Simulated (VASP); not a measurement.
A run of VASP 6.6.1 is set up as follows.

The input INCAR:

```
PREC = Accurate
ENCUT = 400
EDIFF = 1E-6
ISMEAR = 1
SIGMA = 0.1
LREAL = False
LASPH = True
NELM = 120
ALGO = Normal
ISIF = 2
LWAVE = False
LCHARG = True
GGA = CA
LELF = True
LVHAR = True
NBANDS = 104
GGA_COMPAT = False
```

KPOINTS

```
Automatic mesh
0
Gamma
  4 4 2
```

POSCAR

```
Ti14W
1.0
    5.8787149800      0.0000000600      0.0000000000
   -2.9393575400      5.0911164800      0.0000000000
    0.0000000000      0.0000000000      9.2970418700
Ti W
14 1
Direct
    0.1598029700      0.3423936900      0.1230209600
    0.3346266600      0.1698945300      0.8756829200
    0.1637334200      0.8460934200      0.1256307400
    0.3292819500      0.6884162600      0.3743739300
    0.1666232000      0.8224931500      0.6255716800
    0.3319394300      0.6661040100      0.8740344700
    0.6584562200      0.3417041400      0.1250713600
    0.8106363700      0.1718518500      0.3740147400
    0.6847418600      0.3391173600      0.6252393500
    0.8361507600      0.1701996600      0.8739321700
    0.6569072400      0.8453259900      0.1173783000
    0.8144535700      0.6911427700      0.3755165900
    0.6825489400      0.8212388800      0.6237591300
    0.8381750000      0.6666036800      0.8817591200
    0.2463036700      0.2533047600      0.4996083800
```

Potentials or basis: VASP PAW LDA potentials, release 64 (Ti_sv, W_sv).

Run with:

```sh
$ cat potpaw_LDA.64/Ti_sv/POTCAR potpaw_LDA.64/W_sv/POTCAR > POTCAR
$ mpirun -np 1 vasp_std > vasp.out
```

Question: Predict the largest force.

Answer: 0.193 eV/Å.

Question: Estimate the pressure.

Answer: -12.7 GPa.

Question: Predict the band gap on the k mesh.

Answer: Zero (bands 91 and 92 overlap by 0.33 eV).

Stress tensor (GPa, compression positive):
```
-12.31  -0.64   1.13
 -0.64 -12.95  -0.64
  1.13  -0.64 -12.72
```

Caveat: spin-orbit coupling is left out, which moves the levels of the heavy elements.

Cost: the LDA single point behind this (15 atoms in its input) took 11 min of wall time on one MPI rank of Intel Xeon Platinum 8488C (Sapphire Rapids). The host was shared with other jobs, which can slow a run.
